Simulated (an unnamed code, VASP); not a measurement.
# One calculation of ScIn3, two programs

```
CELL_PARAMETERS angstrom
4.49492 0.00000 0.00000
0.00000 4.49492 0.00000
0.00000 0.00000 4.49492
ATOMIC_POSITIONS crystal
Sc 0.00000 0.00000 0.00000
In 0.00000 0.50000 0.50000
In 0.50000 0.00000 0.50000
In 0.50000 0.50000 0.00000
```

Alike in both runs: functional r2SCAN; k mesh 7 × 7 × 7; occupations fermi-dirac, width 0.1 eV; no spin polarisation.

The unnamed code relaxed the structure, and its values are those at the end. VASP's run is a single point on that final structure, the one shown.

|  | VASP | unnamed code |
| --- | --- | --- |
| version | VASP 6.6.1 | unnamed code |
| potentials or method | VASP PAW PBE potentials, release 64 (Sc_sv, In_d) | PAW plane waves |
| plane-wave cutoff (eV) | 520 | 500 |
| valence electrons in the cell | 50 | 50 |

|  | VASP | unnamed code | unnamed code less VASP |
| --- | --- | --- | --- |
| gap on the k mesh at the Fermi level (eV) | none | none | - |
| pressure (GPa) | 0.1 | 0.0 | -0.09 |

VASP's potentials were made for PBE, not for r2SCAN. A gap of «none» marks a metal or a gap that the smearing closes.

Time and hardware:

- unnamed code: 20 s of wall time on 2 threads of an Arm Neoverse V1, started by `dft run input.yaml --threads 2 --pin off --max-ram 5632MiB --backend cpu --events-out ev --progress --plain --runs-dir out`.

Each run was timed once on a shared host, so it is rough. The unnamed code's time covers its whole relaxation, of 4 steps. The unnamed code was a development build. These times show the scale of the cost.
